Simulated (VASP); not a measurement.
# Cu in VASP: single point with PBE+D3(BJ)

Aim: the single point of Cu with PBE+D3(BJ).

Everything below comes from runs of VASP 6.6.1. Logs are shortened: lines on timing, memory, paths and dates and some standing lists are left out, and cuts for length are marked.

## Step 1: The cell of the first run

The cell holds a slab with vacuum, 12 atoms: a = 5.039 Å, b = 5.039 Å, c = 24.324 Å, α = 90.00°, β = 90.00°, γ = 120.00°.

## Step 2: Single point, PBE+D3(BJ)

INCAR reads:

```
SYSTEM = Cu
PREC = Accurate
ENCUT = 520
EDIFF = 1E-6
ISMEAR = 0
SIGMA = 0.1
LREAL = .FALSE.
LASPH = .TRUE.
NELM = 120
ALGO = Normal
ISIF = 2
LWAVE = .FALSE.
LCHARG = .FALSE.
LDIPOL = .TRUE.
IDIPOL = 3
DIPOL = 0.5 0.5 0.415
GGA = PE
IVDW = 12
NBANDS = 78
GGA_COMPAT = .FALSE.
NELMDL = -8
```

KPOINTS reads:

```
Automatic mesh
0
G
  4 4 1
  0 0 0
```

POSCAR reads:

```
Cu
1.0
    5.0393684366      0.0000000000      0.0000000000
   -2.5196842183      4.3642210851      0.0000000000
    0.0000000000      0.0000000000     24.3237270985
Cu
12
Direct
    0.3333333333      0.1666666667      0.3288969641
    0.3333333333      0.6666666667      0.3288969641
    0.8333333333      0.1666666667      0.3288969641
    0.8333333333      0.6666666667      0.3288969641
    0.6680179657      0.3339148631      0.4156465480
    0.6662821191      0.8330515994      0.4156053474
    0.1697178072      0.3327363314      0.4143207662
    0.1696993715      0.8367815281      0.4143142024
   -0.0032373813      0.4982259338      0.4978222215
   -0.0074380826     -0.0038784433      0.4978191251
    0.5160046102      0.4952136110      0.5030801254
    0.5159709437      0.0204407714      0.5030670476
```

Potentials or basis: VASP PAW PBE potentials, release 64 (Cu).

The run is started by

```console
cat potpaw_PBE.64/Cu/POTCAR > POTCAR
mpirun -np 1 vasp_std > vasp.out
```

OUTCAR:

```text
SYSTEM = Cu
   PREC = Accurate
   ENCUT = 520
   EDIFF = 1E-6
   ISMEAR = 0
   LREAL = .FALSE.
   LASPH = .TRUE.
   NELM = 120
   ISIF = 2
   GGA = PE
   IVDW = 12
   NELMDL = -8
 IVDW          = 12

 ion  position               nearest neighbor table
   1  0.333  0.167  0.329-   2 2.52   4 2.52   2 2.52   4 2.52   3 2.52   3 2.52   7 2.53   8 2.53
                             5 2.57
   2  0.333  0.667  0.329-   1 2.52   3 2.52   1 2.52   3 2.52   4 2.52   4 2.52   8 2.54   7 2.54
                             6 2.56
   3  0.833  0.167  0.329-   2 2.52   4 2.52   4 2.52   2 2.52   1 2.52   1 2.52   7 2.54   5 2.56
                             6 2.56
   4  0.833  0.667  0.329-   1 2.52   3 2.52   3 2.52   1 2.52   2 2.52   2 2.52   8 2.54   5 2.56
                             6 2.56
   5  0.668  0.334  0.416-   9 2.46   7 2.51   8 2.51   6 2.52   6 2.52  11 2.53  12 2.53   8 2.53
                             7 2.53   3 2.56   4 2.56   1 2.57
   6  0.666  0.833  0.416-  10 2.45   7 2.51   8 2.51   5 2.52   5 2.52   8 2.53   7 2.53   2 2.56
                             4 2.56   3 2.56  12 2.59  11 2.59
   7  0.170  0.333  0.414-   8 2.50  10 2.51   5 2.51   9 2.51   6 2.51   1 2.53   6 2.53   5 2.53
                             2 2.54   8 2.54   3 2.54  11 2.64
   8  0.170  0.837  0.414-   7 2.50  10 2.51   5 2.51   9 2.51   6 2.51   1 2.53   6 2.53   5 2.53
                             2 2.54   7 2.54   4 2.54  12 2.64
   9  0.997  0.498  0.498-  11 2.42  12 2.42   5 2.46   7 2.51   8 2.51  10 2.52  10 2.52  12 2.63
                            11 2.63
  10  0.993  0.996  0.498-   6 2.45  11 2.47  12 2.47   8 2.51   7 2.51   9 2.52   9 2.52  12 2.58
                            11 2.58
  11  0.516  0.495  0.503-  12 2.39   9 2.42  10 2.47   5 2.53  10 2.58   6 2.59   9 2.63   7 2.64
                            12 2.65
  12  0.516  0.020  0.503-  11 2.39   9 2.42  10 2.47   5 2.53  10 2.58   6 2.59   9 2.63   8 2.64
                            11 2.65

  LATTYP: Found a hexagonal cell.
 ALAT       =     5.0393684366
 C/A-ratio  =     4.8267411690

  Lattice vectors:

 A1 = (   5.0393684366,   0.0000000000,   0.0000000000)
 A2 = (  -2.5196842183,   4.3642210851,   0.0000000000)
 A3 = (   0.0000000000,   0.0000000000,  24.3237270985)

Analysis of symmetry for initial positions (statically):
=====================================================================
 Subroutine PRICEL returns:
 Original cell was already a primitive cell.

 Routine SETGRP: Setting up the symmetry group for a
 hexagonal supercell.

 Subroutine GETGRP returns: Found  1 space group operations
 (whereof  1 operations were pure point group operations)
 out of a pool of 24 trial point group operations.

The static configuration has the point symmetry C_1 .

Analysis of symmetry for dynamics (positions and initial velocities):
=====================================================================
 Subroutine PRICEL returns:
 Original cell was already a primitive cell.

 Routine SETGRP: Setting up the symmetry group for a
 hexagonal supercell.

 Subroutine GETGRP returns: Found  1 space group operations
 (whereof  1 operations were pure point group operations)
 out of a pool of 24 trial point group operations.

The dynamic configuration has the point symmetry C_1 .

 Subroutine INISYM returns: Found  1 space group operations
 (whereof  1 operations are pure point group operations),
 and found     1 'primitive' translations

----------------------------------------------------------------------------------------

                                     Primitive cell

  volume of cell :     534.9497

  direct lattice vectors                    reciprocal lattice vectors
     5.039368437  0.000000000  0.000000000     0.198437565  0.114567981  0.000000000
    -2.519684218  4.364221085  0.000000000     0.000000000  0.229135963  0.000000000
     0.000000000  0.000000000 24.323727099     0.000000000  0.000000000  0.041112121

  length of vectors
     5.039368437  5.039368437 24.323727099     0.229135963  0.229135963  0.041112121

  position of ions in fractional coordinates (direct lattice)
     0.333333333  0.166666667  0.328896964
[... 41 lines left out ...]

  Length of vectors
     0.057283991  0.057283991  0.041112121

  Shift w.r.t. Gamma in fractional coordinates (k-lattice)
     0.000000000  0.000000000  0.000000000

 Subroutine IBZKPT returns following result:
 ===========================================

 Found     10 irreducible k-points:

 Following reciprocal coordinates:
            Coordinates               Weight
  0.000000  0.000000  0.000000      1.000000
  0.250000 -0.000000  0.000000      2.000000
  0.000000  0.250000  0.000000      2.000000
 -0.250000  0.250000  0.000000      2.000000
  0.500000 -0.000000  0.000000      1.000000
  0.000000  0.500000  0.000000      1.000000
  0.500000  0.500000  0.000000      1.000000
  0.250000  0.250000  0.000000      2.000000
 -0.250000  0.500000  0.000000      2.000000
  0.500000  0.250000  0.000000      2.000000
   k-points           NKPTS =     10   k-points in BZ     NKDIM =     10   number of bands    NBANDS=     78
   number of dos      NEDOS =    301   number of ions     NIONS =     12
   total plane-waves  NPLWV = 307200
   dimension x,y,z NGX =    40 NGY =   40 NGZ =  192
   dimension x,y,z NGXF=    80 NGYF=   80 NGZF=  384
   ions per type =              12
   NGX,Y,Z   is equivalent  to a cutoff of  13.20, 13.20, 13.12 a.u.
   NGXF,Y,Z  is equivalent  to a cutoff of  26.39, 26.39, 26.25 a.u.
 SYSTEM =  Cu
   PREC   = accura    normal or accurate (medium, high low for compatibility)
   ISTART =      0    job   : 0-new  1-cont  2-samecut
   ICHARG =      2    charge: 1-file 2-atom 10-const
   ISPIN  =      1    spin polarized calculation?
   LNONCOLLINEAR =      F non collinear calculations
   LSORBIT =      F    spin-orbit coupling
   LASPH  =      T    aspherical Exc in radial PAW
   ENCUT  =  520.0 eV  38.22 Ry    6.18 a.u.   9.37  9.37 45.23*2*pi/ulx,y,z
   NELM   =    120;   NELMIN=  2; NELMDL= -8     # of ELM steps
   EDIFF  = 0.1E-05   stopping-criterion for ELM
   LREAL  =      F    real-space projection
   EDIFFG = 0.1E-04   stopping-criterion for IOM
   NSW    =      0    number of steps for IOM
   IBRION =     -1    ionic relax: 0-MD 1-quasi-New 2-CG
   NFREE  =      0    steps in history (QN), initial steepest desc. (CG)
   ISIF   =      2    stress and relaxation
   ISYM   =      2    0-nonsym 1-usesym 2-fastsym
   POTIM  = 0.5000    time-step for ionic-motion
   TEBEG  =    0.0;   TEEND  =   0.0 temperature during run
   PSTRESS=    0.0 pullay stress
   NELECT =     132.0000    total number of electrons
   NUPDOWN=      -1.0000    fix difference up-down
   EMIN   =  10.00;   EMAX   =-10.00  energy-range for DOS
   EFERMI =   0.00;   METHOD = LEGACY
   ISMEAR =     0;   SIGMA  =   0.10  broadening in eV -4-tet -1-fermi 0-gaus
   EFERMI_NEDOS =   21; number of points for ismear=-14 and -15
   IALGO  =     38    algorithm
   IMIX   =      4    mixing-type and parameters
     AMIX     =   0.40;   BMIX     =  1.00
     AMIX_MAG =   1.60;   BMIX_MAG =  1.00
  volume/ion in A,a.u.               =      44.58       300.83
  Fermi-wavevector in a.u.,A,eV,Ry     =   1.026822  1.940412 14.345484  1.054363
  Thomas-Fermi vector in A             =   2.160735
   LORBIT       =      0    0 simple, 1 ext, 2 COOP (PROOUT), +10 PAW based schemes
   GGA     = PE    functional components
   LHFCALC =     F    Hartree Fock is set to
   AEXX    =    0.0000 exact exchange contribution
   IVDW    =    12    specifies the selected vdW correction
   LEPSILON=     F    determine dielectric tensor
   LRPA    =     F    only Hartree local field effects (RPA)
 non-spin polarized calculation
 Gauss-broadening in eV      SIGMA  =   0.10
  energy-cutoff  :      520.00
  volume of cell :      534.95
 maximum number of plane-waves:     14414
 NGX is ok and might be reduce to    40

 dipolmoment           0.000000      0.000000      0.000158 electrons x Angstroem

 number of electron     131.9999951 magnetization

 dipolmoment           0.000000      0.000000     -0.001000 electrons x Angstroem

 Free energy of the ion-electron system (eV)
  ---------------------------------------------------
  ext. energy  EPLUGINS =         0.00000000
  ---------------------------------------------------
  free energy    TOTEN  =       -40.80789243 eV

  energy without entropy =      -40.72489696  energy(sigma->0) =      -40.76639470

 E-fermi :  -1.5169     XC(G=0):  -4.1093

 val. band max:       -1.5173796917   @ k =   0.0000   0.2500   0.0000
 cond. band min:      -1.5086749319   @ k =  -0.2500   0.2500   0.0000
 fundamental gap:      0.0087047597
 Fermi energy:        -1.5168630347

 k-point     1 :       0.0000    0.0000    0.0000
  band No.  band energies     occupation
      1     -10.3632      2.00000
      2      -8.3751      2.00000
      3      -6.8972      2.00000
      4      -6.4400      2.00000
      5      -6.4261      2.00000
      6      -6.4221      2.00000
[... 799 lines left out ...]
     77       4.0723      0.00000
     78       4.6625      0.00000

------------------------ aborting loop because EDIFF is reached ----------------------------------------

 vacuum level on the upper side and lower side of the slab       (xc-potential included)        -0.072        -0.050

 Edisp (eV)   -4.71163

 E8    (eV) :    -2.1228

  FORCE on cell =-STRESS in cart. coord.  units (eV):
  Direction    XX          YY          ZZ          XY          YZ          ZX
  --------------------------------------------------------------------------------------
  -------------------------------------------------------------------------------------
  Total      -3.68313    -3.63954    -0.24202    -0.03659    -0.06573    -0.12139
  in kB     -11.03101   -10.90043    -0.72486    -0.10958    -0.19688    -0.36357
  external pressure =       -7.55 kB  Pullay stress =        0.00 kB

 VOLUME and BASIS-vectors are now :
 -----------------------------------------------------------------------------
  energy-cutoff  :      520.00
  volume of cell :      534.95
      direct lattice vectors                 reciprocal lattice vectors
     5.039368437  0.000000000  0.000000000     0.198437565  0.114567981  0.000000000
    -2.519684218  4.364221085  0.000000000     0.000000000  0.229135963  0.000000000
     0.000000000  0.000000000 24.323727099     0.000000000  0.000000000  0.041112121

 POSITION                                       TOTAL-FORCE (eV/Angst)
 -----------------------------------------------------------------------------------
      1.25984      0.72737      8.00000         0.044285      0.025374      0.012826
     -0.00000      2.90948      8.00000         0.019524      0.010806      0.042691
      3.77953      0.72737      8.00000        -0.025929     -0.009908      0.071219
      2.51968      2.90948      8.00000        -0.021501     -0.017923      0.071030
      2.52503      1.45728     10.11007        -0.025622     -0.014544     -0.284647
      1.25861      3.63562     10.10907        -0.105430     -0.060959     -0.110240
      0.01688      1.45213     10.07783        -0.016686      0.128749      0.014768
     -1.25325      3.65190     10.07767         0.103176     -0.078553      0.015373
      3.76768      2.17437     12.10889         0.710382      0.410014      0.257175
      2.49197      4.34729     12.10882         0.401411      0.232049      0.294053
      1.35256      2.16122     12.23678        -0.890643      0.290748     -0.192490
      2.54866      0.08921     12.23647        -0.192967     -0.915852     -0.191757
 -----------------------------------------------------------------------------------
    total drift:                                0.002320      0.001110      0.005789

  FREE ENERGIE OF THE ION-ELECTRON SYSTEM (eV)
  ---------------------------------------------------
  free  energy   TOTEN  =       -45.5195208964 eV

  energy  without entropy=      -45.4365254218  energy(sigma->0) =      -45.47802316

 vacuum level on the upper side and lower side of the slab         3.239         3.251
```

Run time: 24 min. Hardware: 1 thread of Oxide Virtual Turin-like, shared host; peak memory 0.75 GiB.

What came out:

```yaml
Free_energy: -45.5195 eV
Largest_force: 0.956 eV/Å
Band_gap_on_the_k_mesh: zero (bands 66 and 67 overlap by 0.11 eV)
Dispersion_energy_per_atom: -0.393 eV
```

Forces in eV/Å, atoms in the order of the input:
```
Cu   0.044  0.025  0.013
Cu   0.020  0.011  0.043
Cu  -0.026 -0.010  0.071
Cu  -0.022 -0.018  0.071
Cu  -0.026 -0.015 -0.285
Cu  -0.105 -0.061 -0.110
Cu  -0.017  0.129  0.015
Cu   0.103 -0.079  0.015
Cu   0.710  0.410  0.257
Cu   0.401  0.232  0.294
Cu  -0.891  0.291 -0.192
Cu  -0.193 -0.916 -0.192
```
